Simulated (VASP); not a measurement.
# GaAs (P1) in VASP: further runs

GaAs is run at these levels: PBE; tasks: single point.

Everything below comes from runs of VASP 6.6.1. Logs are shortened: lines on timing, memory, paths and dates and some standing lists are left out, and cuts for length are marked.

## Step 1: The cell of the first run

The typed cell holds 16 atoms: a = 8.132 Å, b = 8.132 Å, c = 8.132 Å, α = 60.00°, β = 60.00°, γ = 60.00°.

## Step 2: Single point, PBE

File INCAR:

```
SYSTEM = GaAs
ALGO = Normal
EDIFF = 1E-6
ENCUT = 500
GGA = PE
GGA_COMPAT = .False.
ISIF = 2
ISMEAR = -1
LASPH = .True.
LCHARG = .False.
LREAL = .False.
LWAVE = .False.
NBANDS = 86
NELM = 120
PREC = Accurate
SIGMA = 0.1
```

File KPOINTS:

```
k-points
0
Gamma
  3 3 3
  0 0 0
```

File POSCAR:

```
GaAs
1.0
    0.0000000000      5.7501820000      5.7501820000
    5.7501820000      0.0000000000      5.7501820000
    5.7501820000      5.7501820000      0.0000000000
Ga As
8 8
Direct
    0.0115010000     -0.0032600000      0.0019420000
   -0.0020400000     -0.0036960000      0.4947140000
   -0.0044600000      0.5020760000     -0.0026930000
   -0.0036560000      0.5013200000      0.5011310000
    0.4924380000      0.0071000000     -0.0062250000
    0.4987870000      0.0023750000      0.4821210000
    0.5068900000      0.4945560000     -0.0010480000
    0.4915970000      0.5110050000      0.5028330000
    0.1257210000      0.1291080000      0.1181030000
    0.1208490000      0.1224790000      0.6235890000
    0.1092700000      0.6308570000      0.1230720000
    0.1252600000      0.6207970000      0.6259420000
    0.6239840000      0.1250940000      0.1260770000
    0.6238500000      0.1235760000      0.6222280000
    0.6143410000      0.6257030000      0.1163420000
    0.6243090000      0.6251960000      0.6172070000
```

Potentials or basis: VASP PAW PBE potentials, release 64 (Ga_d, As).

Command:

```bash
$ cat potpaw_PBE.64/Ga_d/POTCAR potpaw_PBE.64/As/POTCAR > POTCAR
$ mpirun -np 1 vasp_std > vasp.out
```

OUTCAR:

```text
SYSTEM = GaAs
   EDIFF = 1E-6
   ENCUT = 500
   GGA = PE
   ISIF = 2
   ISMEAR = -1
   LASPH = .True.
   LREAL = .False.
   NELM = 120
   PREC = Accurate

 ion  position               nearest neighbor table
   1  0.012  0.997  0.002-   9 2.41  11 2.44  10 2.52  13 2.57
   2  0.998  0.996  0.495-  14 2.48  12 2.49   9 2.50  10 2.51
   3  0.996  0.502  0.997-  11 2.45  12 2.47   9 2.48  15 2.53
   4  0.996  0.501  0.501-  16 2.47  12 2.48  11 2.51  10 2.52
   5  0.492  0.007  0.994-   9 2.43  14 2.47  15 2.53  13 2.54
   6  0.499  0.002  0.482-  13 2.37  16 2.51  10 2.51  14 2.57
[... 8 lines left out ...]
  15  0.614  0.626  0.116-   7 2.37   3 2.53   5 2.53   8 2.57
  16  0.624  0.625  0.617-   8 2.40   4 2.47   6 2.51   7 2.54

  LATTYP: Found a face centered cubic cell.
 ALAT       =    11.5003640000

  Lattice vectors:

 A1 = (   0.0000000000,   5.7501820000,   5.7501820000)
 A2 = (   5.7501820000,   0.0000000000,   5.7501820000)
 A3 = (   5.7501820000,   5.7501820000,   0.0000000000)

Analysis of symmetry for initial positions (statically):
=====================================================================
 Subroutine PRICEL returns:
 Original cell was already a primitive cell.

 Routine SETGRP: Setting up the symmetry group for a
 face centered cubic supercell.

 Subroutine GETGRP returns: Found  1 space group operations
 (whereof  1 operations were pure point group operations)
 out of a pool of 48 trial point group operations.

The static configuration has the point symmetry C_1 .

Analysis of symmetry for dynamics (positions and initial velocities):
=====================================================================
 Subroutine PRICEL returns:
 Original cell was already a primitive cell.

 Routine SETGRP: Setting up the symmetry group for a
 face centered cubic supercell.

 Subroutine GETGRP returns: Found  1 space group operations
 (whereof  1 operations were pure point group operations)
 out of a pool of 48 trial point group operations.

The dynamic configuration has the point symmetry C_1 .

 Subroutine INISYM returns: Found  1 space group operations
 (whereof  1 operations are pure point group operations),
 and found     1 'primitive' translations

----------------------------------------------------------------------------------------

                                     Primitive cell

[... 109 lines left out ...]
   EDIFFG = 0.1E-04   stopping-criterion for IOM
   NSW    =      0    number of steps for IOM
   IBRION =     -1    ionic relax: 0-MD 1-quasi-New 2-CG
   NFREE  =      0    steps in history (QN), initial steepest desc. (CG)
   ISIF   =      2    stress and relaxation
   ISYM   =      2    0-nonsym 1-usesym 2-fastsym
   POTIM  = 0.5000    time-step for ionic-motion
   TEBEG  =    0.0;   TEEND  =   0.0 temperature during run
   PSTRESS=    0.0 pullay stress
   NELECT =     144.0000    total number of electrons
   NUPDOWN=      -1.0000    fix difference up-down
   EMIN   =  10.00;   EMAX   =-10.00  energy-range for DOS
   EFERMI =   0.00;   METHOD = LEGACY
   ISMEAR =    -1;   SIGMA  =   0.10  broadening in eV -4-tet -1-fermi 0-gaus
   EFERMI_NEDOS =   21; number of points for ismear=-14 and -15
   IALGO  =     38    algorithm
   IMIX   =      4    mixing-type and parameters
     AMIX     =   0.40;   BMIX     =  1.00
     AMIX_MAG =   1.60;   BMIX_MAG =  1.00
  volume/ion in A,a.u.               =      23.77       160.38
  Fermi-wavevector in a.u.,A,eV,Ry     =   1.184415  2.238221 19.086797  1.402840
  Thomas-Fermi vector in A             =   2.320630
   LORBIT       =      0    0 simple, 1 ext, 2 COOP (PROOUT), +10 PAW based schemes
   GGA     = PE    functional components
   LHFCALC =     F    Hartree Fock is set to
   AEXX    =    0.0000 exact exchange contribution
   IVDW    =     0    specifies the selected vdW correction
   LEPSILON=     F    determine dielectric tensor
   LRPA    =     F    only Hartree local field effects (RPA)
 non-spin polarized calculation
  energy-cutoff  :      500.00
  volume of cell :      380.25
 maximum number of plane-waves:      9685
   NGX = 29   NGY = 29   NGZ = 29

 number of electron     143.9999999 magnetization

 Free energy of the ion-electron system (eV)
  ---------------------------------------------------
  ext. energy  EPLUGINS =         0.00000000
  ---------------------------------------------------
  free energy    TOTEN  =       -65.62799285 eV

  energy without entropy =      -65.60714794  energy(sigma->0) =      -65.61757040

 E-fermi :   3.6711     XC(G=0):  -9.3574

 val. band max:        3.6117713704   @ k =   0.0000   0.0000   0.0000
 cond. band min:       4.2768039699   @ k =   0.0000   0.0000   0.0000
 fundamental gap:      0.6650325995
 Fermi energy:         3.6710679966

 k-point     1 :       0.0000    0.0000    0.0000
  band No.  band energies     occupation
      1     -11.4070      2.00000
      2     -11.3918      2.00000
      3     -11.3815      2.00000
      4     -11.3544      2.00000
      5     -11.3466      2.00000
      6     -11.3333      2.00000
[... 1207 lines left out ...]
     83       7.1986      0.00000
     84       7.3502      0.00000
 [bands above 84 left out]

------------------------ aborting loop because EDIFF is reached ----------------------------------------

  FORCE on cell =-STRESS in cart. coord.  units (eV):
  Direction    XX          YY          ZZ          XY          YZ          ZX
  --------------------------------------------------------------------------------------
  -------------------------------------------------------------------------------------
  Total        1.0330362      0.8137051      1.3306779      1.2730042      0.5669065      0.7938836
  in kB        4.3526262      3.4284899      5.6067184      5.3637146      2.3886210      3.3449733
  external PRESSURE =       4.4626115 kB  Pullay stress =       0.0000000 kB

 VOLUME and BASIS-vectors are now :
 -----------------------------------------------------------------------------
  energy-cutoff  :      500.00
  volume of cell :      380.25
      direct lattice vectors                 reciprocal lattice vectors
     0.000000000  5.750182000  5.750182000    -0.086953769  0.086953769  0.086953769
     5.750182000  0.000000000  5.750182000     0.086953769 -0.086953769  0.086953769
     5.750182000  5.750182000  0.000000000     0.086953769  0.086953769 -0.086953769

 POSITION                                       TOTAL-FORCE (eV/Angst)
 -----------------------------------------------------------------------------------
      5.74260      0.07730      5.79757        -0.156847     -0.861729     -0.337263
      8.57362      8.58315     11.46738         0.274268      0.109658      0.032792
      8.62173     11.45923      8.61156         0.230221     -0.331144     -0.260091
      5.76428      8.61075      8.61184        -0.437964     -0.046119     -0.057717
      5.75521      8.54600      2.87243        -0.342652      0.486126      0.200432
      2.78594      5.64040      2.88177         0.914928      0.706621     -0.423868
[... 8 lines left out ...]
      4.26689      4.20156      7.13048         0.829456      0.811286      0.613801
      7.14404      7.13894      7.18488         0.603347      0.358111      0.164325
 -----------------------------------------------------------------------------------
    total drift:                                0.000936     -0.000518     -0.000357

  FREE ENERGIE OF THE ION-ELECTRON SYSTEM (eV)
  ---------------------------------------------------
  free  energy   TOTEN  =       -65.6279928516 eV

  energy  without entropy=      -65.6071479401  energy(sigma->0) =      -65.61757040
```

OSZICAR:

```text
N       E                     dE             d eps       ncg     rms          rms(c)
DAV:   1     0.149493687917E+04    0.14949E+04   -0.60346E+04  2642   0.229E+03
DAV:   2     0.254912968707E+03   -0.12400E+04   -0.11958E+04  2496   0.670E+02
DAV:   3    -0.388938745776E+02   -0.29381E+03   -0.27666E+03  2944   0.211E+02
DAV:   4    -0.653148654904E+02   -0.26421E+02   -0.25895E+02  2848   0.598E+01
DAV:   5    -0.668555993982E+02   -0.15407E+01   -0.15313E+01  3212   0.154E+01    0.796E+00
DAV:   6    -0.657370724598E+02    0.11185E+01   -0.25254E+00  3412   0.118E+01    0.448E+00
DAV:   7    -0.656153991475E+02    0.12167E+00   -0.11933E+00  2792   0.364E+00    0.156E+00
DAV:   8    -0.656231155480E+02   -0.77164E-02   -0.20247E-01  2760   0.530E+00    0.294E-01
DAV:   9    -0.656259705975E+02   -0.28550E-02   -0.33649E-02  2760   0.279E+00    0.120E-01
DAV:  10    -0.656270672030E+02   -0.10966E-02   -0.96138E-03  3206   0.857E-01    0.829E-02
DAV:  11    -0.656277994991E+02   -0.73230E-03   -0.26020E-03  2618   0.607E-01    0.343E-02
DAV:  12    -0.656279441016E+02   -0.14460E-03   -0.70237E-04  2658   0.414E-01    0.136E-02
DAV:  13    -0.656279865246E+02   -0.42423E-04   -0.41581E-04  3112   0.142E-01    0.103E-02
DAV:  14    -0.656279905788E+02   -0.40543E-05   -0.51444E-05  2714   0.104E-01    0.467E-03
DAV:  15    -0.656279924532E+02   -0.18744E-05   -0.24736E-05  3560   0.429E-02    0.247E-03
DAV:  16    -0.656279928516E+02   -0.39838E-06   -0.53828E-06  2282   0.337E-02
   1 F= -.65627993E+02 E0= -.65617570E+02  d E =-.208449E-01
```

Run time: 12 min. Hardware: 1 thread of Intel Xeon 6975P-C (Granite Rapids), shared host; peak memory 0.64 GiB.

What came out:

```yaml
Free_energy: -65.6280 eV
Pressure: 0.4 GPa
Largest_force: 1.313 eV/Å
Band_gap_on_the_k_mesh: 0.04 eV
```

Forces in eV/Å, atoms in the order of the input:
```
Ga  -0.157 -0.862 -0.337
Ga   0.274  0.110  0.033
Ga   0.230 -0.331 -0.260
Ga  -0.438 -0.046 -0.058
Ga  -0.343  0.486  0.200
Ga   0.915  0.707 -0.424
Ga  -0.067 -1.105 -0.643
Ga  -1.168 -0.044 -0.228
As   0.450  0.224 -0.084
As  -0.005  0.023  0.134
As  -0.328  0.953  0.346
As   0.157 -0.367 -0.016
As  -0.929 -0.375  0.458
As  -0.025 -0.543  0.101
As   0.829  0.811  0.614
As   0.603  0.358  0.164
```

Caveat: the smearing spreads over this small gap; semilocal functionals underestimate gaps, and a narrow one can read as zero; forces of over 1 eV/Å act on the atoms, so gaps and moduli don't describe the material at rest.

(Continued in part 2 of 2.)

The gap in the log of VASP goes by the Fermi energy; the results here count the filled bands.